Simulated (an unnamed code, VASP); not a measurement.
Ti: VASP beside the unnamed code

INCAR

```
SYSTEM = Ti
PREC     = Accurate       ! precision mode
ENCUT    = 520            ! plane-wave cutoff, eV
EDIFF    = 1E-7           ! SCF threshold, eV
ISMEAR   = -1             ! smearing method
SIGMA    = 0.08           ! smearing width, eV
LREAL    = .FALSE.        ! projectors in reciprocal space
LASPH    = .TRUE.         ! aspherical terms in the spheres
NELM     = 100            ! most SCF steps
ALGO     = Normal         ! electronic algorithm
ISIF     = 2              ! what is computed and relaxed
LWAVE    = .FALSE.        ! write WAVECAR
LCHARG   = .FALSE.        ! write CHGCAR
GGA      = PS             ! functional
NBANDS   = 19             ! bands
```

Contents of KPOINTS:

```
regular mesh
0
G
  13 13 7
  0 0 0
```

POSCAR

```
Ti
1.0
    1.4508086568     -2.5128743056      0.0000000000
    1.4508086568      2.5128743056      0.0000000000
    0.0000000000      0.0000000000      4.5908091657
Ti
2
Direct
    0.6666666670      0.3333333330      0.2500000000
    0.3333333330      0.6666666670      0.7500000000
```

Input for the unnamed code:

```yaml
crystal:
  lattice:
    - [1.4508086568, -2.5128743056, 0.0]
    - [1.4508086568, 2.5128743056, 0.0]
    - [0.0, 0.0, 4.5908091657]
  atoms:
    - { symbol: Ti, position: [0.666666667, 0.333333333, 0.25] }
    - { symbol: Ti, position: [0.333333333, 0.666666667, 0.75] }
kpoints:
  mp_grid: { grid: [13, 13, 7] }
scf:
  occupations: { method: fermi_dirac, width: 0.08 }
hamiltonian:
  xc: pbesol
  pseudopotentials: { kind: all_electron, lapw: { basis_error: 0.001 } }
output:
  forces: true
  stress: true
  eigenvalues: true
```

Alike in both runs: task single point; functional PBEsol; k mesh 13 × 13 × 7; occupations fermi-dirac, width 0.08 eV; no spin polarisation.

```csv
,VASP,unnamed code
version,VASP 6.6.1,unnamed code
potentials or method,"VASP PAW PBE potentials, release 64 (Ti_sv), cutoff 520 eV","all-electron LAPW, scalar-relativistic"
```

VASP gave:

| Quantity | Value |
| --- | --- |
| pressure (GPa) | -0.3 |
| traceless stress, the component that is largest in VASP (GPa) | 0.09 |

**Question.** What did the unnamed code give for the same quantities?

**Answer.** Pressure (GPa): 0.0; traceless stress, the component that is largest in VASP (GPa): 0.08.

VASP's potentials were made for PBE, not for PBEsol. The unnamed code ran all-electron here, and VASP with PAW potentials.

Time and hardware:

|  | VASP | unnamed code |
| --- | --- | --- |
| wall time | not given | 5 s |
| run on | 1 core | 2 threads |
| processor | Intel Xeon Platinum 8259CL (Skylake/Cascade Lake) | Arm Neoverse V1 |
| launch command | `mpirun -np 1 vasp_std > vasp.out` | `dft run input.yaml --threads 2 --pin off --max-ram 4096MiB --backend cpu --events-out ev --progress --plain --runs-dir out` |

Each run was timed once on a shared host, so it is rough. A run may also have computed things that aren't shown. The unnamed code was a development build. These times show the scale of the cost.
